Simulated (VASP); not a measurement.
# MoS2 in VASP: further runs

Runs on MoS2. Level: LDA. Tasks: single point.

Everything below comes from runs of VASP 6.6.1. Logs are shortened: lines on timing, memory, paths and dates and some standing lists are left out, and cuts for length are marked.

## (1) The cell of the first run

The cell holds a slab with vacuum, 3 atoms: a = 3.184 Å, b = 3.184 Å, c = 17.335 Å, α = 90.00°, β = 90.00°, γ = 120.00°.

## (2) Single point, LDA

The input, INCAR:

```
SYSTEM = MoS2
PREC     = Accurate       ! precision mode
ENCUT    = 520            ! plane-wave cutoff, eV
EDIFF    = 1E-7           ! SCF threshold, eV
ISMEAR   = 0              ! smearing method
SIGMA    = 0.15           ! smearing width, eV
LREAL    = .False.        ! projectors in reciprocal space
LASPH    = .True.         ! aspherical terms in the spheres
NELM     = 60             ! most SCF steps
ALGO     = Normal         ! electronic algorithm
ISIF     = 2              ! what is computed and relaxed
LWAVE    = .False.        ! write WAVECAR
LCHARG   = .False.        ! write CHGCAR
GGA      = CA             ! functional
NBANDS   = 20             ! bands
```

The input, KPOINTS:

```
regular mesh
0
Gamma
  12 12 2
  0 0 0
```

The input, POSCAR:

```
MoS2
1.0
    3.1841300000      0.0000000000      0.0000000000
   -1.5920600000      2.7575300000      0.0000000000
    0.0000000000      0.0000000000     17.3346000000
Mo S
1 2
Direct
    0.0031405753      0.0000000000      0.0000000000
    0.3333333333      0.6666666667      0.0894900000
    0.3333333333      0.6666666667      0.9105100000
```

Potentials or basis: VASP PAW LDA potentials, release 64 (Mo_sv, S).

The run is started by

```console
> cat potpaw_LDA.64/Mo_sv/POTCAR potpaw_LDA.64/S/POTCAR > POTCAR
> mpirun -np 1 vasp_std > vasp.out
```

OUTCAR:

```text
SYSTEM = MoS2
   PREC = Accurate
   ENCUT = 520
   EDIFF = 1E-7
   ISMEAR = 0
   LREAL = .False.
   LASPH = .True.
   NELM = 60
   ISIF = 2
   GGA = CA

 ion  position               nearest neighbor table
   1  0.003  0.000  0.000-   2 2.40   3 2.40   2 2.41   3 2.41   2 2.41   3 2.41
   2  0.333  0.667  0.089-   1 2.40   1 2.41   1 2.41
   3  0.333  0.667  0.911-   1 2.40   1 2.41   1 2.41

  LATTYP: Found a hexagonal cell.
 ALAT       =     3.1841300000
 C/A-ratio  =     5.4440616432

  Lattice vectors:

 A1 = (   3.1841300000,   0.0000000000,   0.0000000000)
 A2 = (  -1.5920600000,   2.7575300000,   0.0000000000)
 A3 = (   0.0000000000,   0.0000000000,  17.3346000000)

Analysis of symmetry for initial positions (statically):
=====================================================================
 Subroutine PRICEL returns:
 Original cell was already a primitive cell.

 Routine SETGRP: Setting up the symmetry group for a
 hexagonal supercell.

 Subroutine GETGRP returns: Found  2 space group operations
 (whereof  2 operations were pure point group operations)
 out of a pool of 24 trial point group operations.

The static configuration has the point symmetry C_1h.

Analysis of symmetry for dynamics (positions and initial velocities):
=====================================================================
 Subroutine PRICEL returns:
 Original cell was already a primitive cell.

 Routine SETGRP: Setting up the symmetry group for a
 hexagonal supercell.

 Subroutine GETGRP returns: Found  2 space group operations
 (whereof  2 operations were pure point group operations)
 out of a pool of 24 trial point group operations.

The dynamic configuration has the point symmetry C_1h.

 Subroutine INISYM returns: Found  2 space group operations
 (whereof  2 operations are pure point group operations),
 and found     1 'primitive' translations

----------------------------------------------------------------------------------------

                                     Primitive cell

  volume of cell :     152.2036

  direct lattice vectors                    reciprocal lattice vectors
     3.184130000  0.000000000  0.000000000     0.314057529  0.181321121  0.000000000
    -1.592060000  2.757530000  0.000000000     0.000000000  0.362643380  0.000000000
     0.000000000  0.000000000 17.334600000     0.000000000  0.000000000  0.057688092

  length of vectors
     3.184130000  3.184121032 17.334600000     0.362642359  0.362643380  0.057688092

  position of ions in fractional coordinates (direct lattice)
     0.003140575  0.000000000  0.000000000
     0.333333333  0.666666667  0.089490000
     0.333333333  0.666666667  0.910510000

  ion indices of the primitive-cell ions
   primitive index   ion index
                 1           1
                 2           2
                 3           3

----------------------------------------------------------------------------------------

 KPOINTS: regular mesh

Automatic generation of k-mesh.
 Grid dimensions read from file:
 generate k-points for:   12   12    2

 Generating k-lattice:

  Cartesian coordinates                     Fractional coordinates (reciprocal lattice)
     0.026171461  0.015110093  0.000000000     0.083333333  0.000000000  0.000000000
     0.000000000  0.030220282  0.000000000     0.000000000  0.083333333  0.000000000
     0.000000000  0.000000000  0.028844046     0.000000000  0.000000000  0.500000000

  Length of vectors
     0.030220197  0.030220282  0.028844046

  Shift w.r.t. Gamma in fractional coordinates (k-lattice)
     0.000000000  0.000000000  0.000000000

 Subroutine IBZKPT returns following result:
 ===========================================

 Found    148 irreducible k-points:

 Following reciprocal coordinates:
            Coordinates               Weight
  0.000000  0.000000  0.000000      1.000000
  0.083333  0.000000  0.000000      2.000000
  0.000000  0.083333  0.000000      2.000000
 -0.083333  0.083333  0.000000      2.000000
  0.166667  0.000000  0.000000      2.000000
  0.000000  0.166667  0.000000      2.000000
[... 16 lines left out ...]
  0.166667  0.083333  0.000000      2.000000
 -0.083333  0.250000  0.000000      2.000000
 [... further k-points ...]
   k-points           NKPTS =    148   k-points in BZ     NKDIM =    148   number of bands    NBANDS=     20
   number of dos      NEDOS =    301   number of ions     NIONS =      3
   total plane-waves  NPLWV =  80640
   dimension x,y,z NGX =    24 NGY =   24 NGZ =  140
   dimension x,y,z NGXF=    48 NGYF=   48 NGZF=  280
   ions per type =               1   2
   NGX,Y,Z   is equivalent  to a cutoff of  12.53, 12.53, 13.43 a.u.
   NGXF,Y,Z  is equivalent  to a cutoff of  25.06, 25.06, 26.85 a.u.
 SYSTEM =  MoS2
   PREC   = accura    normal or accurate (medium, high low for compatibility)
   ISTART =      0    job   : 0-new  1-cont  2-samecut
   ICHARG =      2    charge: 1-file 2-atom 10-const
   ISPIN  =      1    spin polarized calculation?
   LNONCOLLINEAR =      F non collinear calculations
   LSORBIT =      F    spin-orbit coupling
   LASPH  =      T    aspherical Exc in radial PAW
   ENCUT  =  520.0 eV  38.22 Ry    6.18 a.u.   5.92  5.92 32.23*2*pi/ulx,y,z
   NELM   =     60;   NELMIN=  2; NELMDL= -5     # of ELM steps
   EDIFF  = 0.1E-06   stopping-criterion for ELM
   LREAL  =      F    real-space projection
   EDIFFG = 0.1E-05   stopping-criterion for IOM
   NSW    =      0    number of steps for IOM
   IBRION =     -1    ionic relax: 0-MD 1-quasi-New 2-CG
   NFREE  =      0    steps in history (QN), initial steepest desc. (CG)
   ISIF   =      2    stress and relaxation
   ISYM   =      2    0-nonsym 1-usesym 2-fastsym
   POTIM  = 0.5000    time-step for ionic-motion
   TEBEG  =    0.0;   TEEND  =   0.0 temperature during run
   PSTRESS=    0.0 pullay stress
   NELECT =      26.0000    total number of electrons
   NUPDOWN=      -1.0000    fix difference up-down
   EMIN   =  10.00;   EMAX   =-10.00  energy-range for DOS
   EFERMI =   0.00;   METHOD = LEGACY
   ISMEAR =     0;   SIGMA  =   0.15  broadening in eV -4-tet -1-fermi 0-gaus
   EFERMI_NEDOS =   21; number of points for ismear=-14 and -15
   IALGO  =     38    algorithm
   IMIX   =      4    mixing-type and parameters
     AMIX     =   0.40;   BMIX     =  1.00
     AMIX_MAG =   1.60;   BMIX_MAG =  1.00
  volume/ion in A,a.u.               =      50.73       342.37
  Fermi-wavevector in a.u.,A,eV,Ry     =   0.908359  1.716550 11.226393  0.825117
  Thomas-Fermi vector in A             =   2.032276
   LORBIT       =      0    0 simple, 1 ext, 2 COOP (PROOUT), +10 PAW based schemes
   GGA     = CA    functional components
   LHFCALC =     F    Hartree Fock is set to
   AEXX    =    0.0000 exact exchange contribution
   IVDW    =     0    specifies the selected vdW correction
   LEPSILON=     F    determine dielectric tensor
   LRPA    =     F    only Hartree local field effects (RPA)
 non-spin polarized calculation
 Gauss-broadening in eV      SIGMA  =   0.15
  energy-cutoff  :      520.00
  volume of cell :      152.20
 maximum number of plane-waves:      4126
   NGX = 11   NGY = 11   NGZ = 65

 number of electron      26.0000000 magnetization

 Free energy of the ion-electron system (eV)
  ---------------------------------------------------
  ext. energy  EPLUGINS =         0.00000000
  ---------------------------------------------------
  free energy    TOTEN  =       -24.32184414 eV

  energy without entropy =      -24.32184414  energy(sigma->0) =      -24.32184414

 E-fermi :  -0.9414     XC(G=0):  -4.4936

 val. band max:       -1.6149577824   @ k =   0.0000   0.0000   0.0000
 cond. band min:      -0.0214624438   @ k =   0.3333   0.3333   0.0000
 fundamental gap:      1.5934953386
 Fermi energy:        -0.9413898962

 k-point     1 :       0.0000    0.0000    0.0000
  band No.  band energies     occupation
      1     -62.1438      2.00000
      2     -36.4884      2.00000
      3     -36.2724      2.00000
      4     -36.2694      2.00000
      5     -15.6728      2.00000
      6     -14.3163      2.00000
[... 12 lines left out ...]
     19       4.2580      0.00000
     20       4.5519      0.00000

 k-point     2 :       0.0833    0.0000    0.0000
  band No.  band energies     occupation
      1     -62.1412      2.00000
      2     -36.4833      2.00000
      3     -36.2957      2.00000
      4     -36.2781      2.00000
      5     -15.5694      2.00000
      6     -14.2747      2.00000
[... 12 lines left out ...]
     19       4.3907      0.00000
     20       4.9538      0.00000

 k-point     3 :       0.0000    0.0833    0.0000
  band No.  band energies     occupation
      1     -62.1412      2.00000
      2     -36.4833      2.00000
      3     -36.2972      2.00000
      4     -36.2767      2.00000
      5     -15.5691      2.00000
      6     -14.2752      2.00000
[... 12 lines left out ...]
     19       4.3910      0.00000
     20       4.9528      0.00000

 k-point     4 :      -0.0833    0.0833    0.0000
  band No.  band energies     occupation
      1     -62.1412      2.00000
      2     -36.4833      2.00000
      3     -36.2984      2.00000
      4     -36.2755      2.00000
      5     -15.5688      2.00000
      6     -14.2757      2.00000
[... 12 lines left out ...]
     19       4.3913      0.00000
     20       4.9517      0.00000

 k-point     5 :       0.1667    0.0000    0.0000
  band No.  band energies     occupation
      1     -62.1342      2.00000
      2     -36.4694      2.00000
      3     -36.3664      2.00000
      4     -36.2943      2.00000
      5     -15.2756      2.00000
      6     -14.1567      2.00000
[... 12 lines left out ...]
     19       4.7723      0.00000
     20       5.6849      0.00000

 k-point     6 :       0.0000    0.1667    0.0000
  band No.  band energies     occupation
      1     -62.1342      2.00000
      2     -36.4693      2.00000
      3     -36.3680      2.00000
      4     -36.2930      2.00000
      5     -15.2745      2.00000
      6     -14.1585      2.00000
[... 12 lines left out ...]
     19       4.7733      0.00000
     20       5.6839      0.00000

 k-point     7 :      -0.1667    0.1667    0.0000
  band No.  band energies     occupation
      1     -62.1342      2.00000
      2     -36.4693      2.00000
      3     -36.3694      2.00000
      4     -36.2917      2.00000
      5     -15.2733      2.00000
      6     -14.1604      2.00000
[... 12 lines left out ...]
     19       4.7742      0.00000
     20       5.6827      0.00000
[... 277 lines left out ...]
 k-point    20 :       0.0833    0.0833    0.0000
  band No.  band energies     occupation
      1     -62.1364      2.00000
      2     -36.4738      2.00000
      3     -36.3427      2.00000
      4     -36.2906      2.00000
      5     -15.3706      2.00000
      6     -14.1949      2.00000
[... 12 lines left out ...]
     19       4.6486      0.00000
     20       5.5381      0.00000

 k-point    21 :      -0.0833    0.1667    0.0000
  band No.  band energies     occupation
      1     -62.1364      2.00000
      2     -36.4737      2.00000
      3     -36.3458      2.00000
      4     -36.2879      2.00000
      5     -15.3690      2.00000
      6     -14.1975      2.00000
[... 12 lines left out ...]
     19       4.6504      0.00000
     20       5.5366      0.00000

 k-point    22 :      -0.1667    0.0833    0.0000
  band No.  band energies     occupation
      1     -62.1364      2.00000
      2     -36.4738      2.00000
      3     -36.3443      2.00000
      4     -36.2892      2.00000
      5     -15.3699      2.00000
      6     -14.1962      2.00000
[... 12 lines left out ...]
     19       4.6495      0.00000
     20       5.5373      0.00000

 k-point    23 :       0.1667    0.0833    0.0000
  band No.  band energies     occupation
      1     -62.1281      2.00000
      2     -36.4574      2.00000
      3     -36.4221      2.00000
      4     -36.3133      2.00000
      5     -15.0057      2.00000
      6     -14.0478      2.00000
[... 12 lines left out ...]
     19       5.1358      0.00000
     20       6.1139      0.00000

 k-point    24 :      -0.0833    0.2500    0.0000
  band No.  band energies     occupation
      1     -62.1281      2.00000
      2     -36.4572      2.00000
      3     -36.4252      2.00000
      4     -36.3107      2.00000
      5     -15.0026      2.00000
      6     -14.0532      2.00000
[... 12 lines left out ...]
     19       5.1392      0.00000
     20       6.1141      0.00000

 [... further k-points ...]
[... 5 lines left out ...]
  --------------------------------------------------------------------------------------
  -------------------------------------------------------------------------------------
  Total       -2.2426601     -2.2421235     -1.1894807     -0.0579371      0.0000000      0.0000000
  in kB      -23.6074551    -23.6018068    -12.5211185     -0.6098772      0.0000000      0.0000000
  external PRESSURE =     -19.9101268 kB  Pullay stress =       0.0000000 kB

 VOLUME and BASIS-vectors are now :
 -----------------------------------------------------------------------------
  energy-cutoff  :      520.00
  volume of cell :      152.20
      direct lattice vectors                 reciprocal lattice vectors
     3.184130000  0.000000000  0.000000000     0.314057529  0.181321121  0.000000000
    -1.592060000  2.757530000  0.000000000     0.000000000  0.362643380  0.000000000
     0.000000000  0.000000000 17.334600000     0.000000000  0.000000000  0.057688092

 POSITION                                       TOTAL-FORCE (eV/Angst)
 -----------------------------------------------------------------------------------
      0.01000      0.00000      0.00000        -0.197296      0.000358      0.000000
      0.00000      1.83835      1.55127         0.098648     -0.000179     -0.375245
      0.00000      1.83835     15.78333         0.098648     -0.000179      0.375245
 -----------------------------------------------------------------------------------
    total drift:                                0.000523     -0.000002     -0.000000

  FREE ENERGIE OF THE ION-ELECTRON SYSTEM (eV)
  ---------------------------------------------------
  free  energy   TOTEN  =       -24.3218441386 eV

  energy  without entropy=      -24.3218441386  energy(sigma->0) =      -24.32184414
```

Run time: 14 min. Hardware: 1 thread of Intel Xeon 8259CL, shared host; peak memory 0.52 GiB.

Results:

* Free energy: -24.3218 eV
* Largest force: 0.388 eV/Å
* Band gap on the k mesh: 1.59 eV (least direct gap 1.66 eV)

Forces in eV/Å, atoms in the order of the input:
```
Mo  -0.197  0.000  0.000
S    0.099  0.000 -0.375
S    0.099  0.000  0.375
```

Caveat: there is no dipole correction, which matters where the two faces differ.

## (3) Single point, LDA

The input, INCAR:

```
SYSTEM = MoS2
ALGO = Normal ; EDIFF = 1E-6
ENCUT = 520 ; GGA = CA
ISIF = 2 ; ISMEAR = 0
LASPH = .TRUE. ; LCHARG = .FALSE.
LREAL = .FALSE. ; LWAVE = .FALSE.
NBANDS = 20 ; NELM = 100
PREC = Accurate ; SIGMA = 0.15
```

The input, KPOINTS:

```
k-points
0
G
  12 12 2
  0 0 0
```

POSCAR: that of step 2 with these lines changed.

```diff
@@ -8,3 +8,3 @@
 Direct
-    0.0031405753      0.0000000000      0.0000000000
+    0.0062811506      0.0000000000      0.0000000000
     0.3333333333      0.6666666667      0.0894900000
```

Potentials or basis: VASP PAW LDA potentials, release 64 (Mo_sv, S).

The run is started by

```console
> cat potpaw_LDA.64/Mo_sv/POTCAR potpaw_LDA.64/S/POTCAR > POTCAR
> mpirun -np 1 vasp_std > vasp.out
```

It took 13 min on 1 thread of Intel Xeon 8259CL, shared host; peak memory 0.52 GiB.

It converged, with:

```yaml
Free_energy: -24.3189 eV
Largest_force: 0.421 eV/Å
Band_gap_on_the_k_mesh: 1.59 eV (least direct gap 1.66 eV)
```

Forces on the atoms (eV/Å):
```
Mo  -0.395  0.001  0.000
S    0.197 -0.001 -0.372
S    0.197 -0.001  0.372
```

Levels at points of the mesh, in eV from the valence-band top:
| k point | band 9 | band 10 | band 11 | band 12 | band 13 | band 14 | band 15 | band 16 | band 17 | band 18 |
| --- | --- | --- | --- | --- | --- | --- | --- | --- | --- | --- |
| (0.00, 0.00, 0.00) | -2.67 | -1.77 | -1.65 | -1.48 | 0.00 | 2.63 | 2.84 | 2.98 | 3.07 | 5.49 |
| (0.50, 0.00, 0.00) | -4.12 | -3.26 | -1.81 | -1.02 | -0.61 | 2.21 | 2.72 | 3.77 | 4.36 | 6.03 |
| (0.00, 0.50, 0.00) | -4.10 | -3.23 | -1.84 | -1.02 | -0.63 | 2.19 | 2.72 | 3.80 | 4.35 | 6.05 |
| (0.50, 0.50, 0.00) | -4.07 | -3.20 | -1.87 | -1.00 | -0.68 | 2.18 | 2.71 | 3.88 | 4.32 | 6.08 |
| (0.00, 0.00, 0.50) | -2.67 | -1.77 | -1.65 | -1.48 | 0.00 | 2.63 | 2.84 | 2.98 | 3.07 | 5.56 |
| (0.50, 0.00, 0.50) | -4.12 | -3.26 | -1.81 | -1.02 | -0.61 | 2.21 | 2.72 | 3.77 | 4.36 | 6.03 |
| (0.00, 0.50, 0.50) | -4.10 | -3.23 | -1.84 | -1.02 | -0.63 | 2.19 | 2.72 | 3.80 | 4.35 | 6.05 |
| (0.50, 0.50, 0.50) | -4.07 | -3.20 | -1.87 | -1.00 | -0.68 | 2.18 | 2.71 | 3.88 | 4.32 | 6.08 |

Caveat: there is no dipole correction, which matters where the two faces differ.
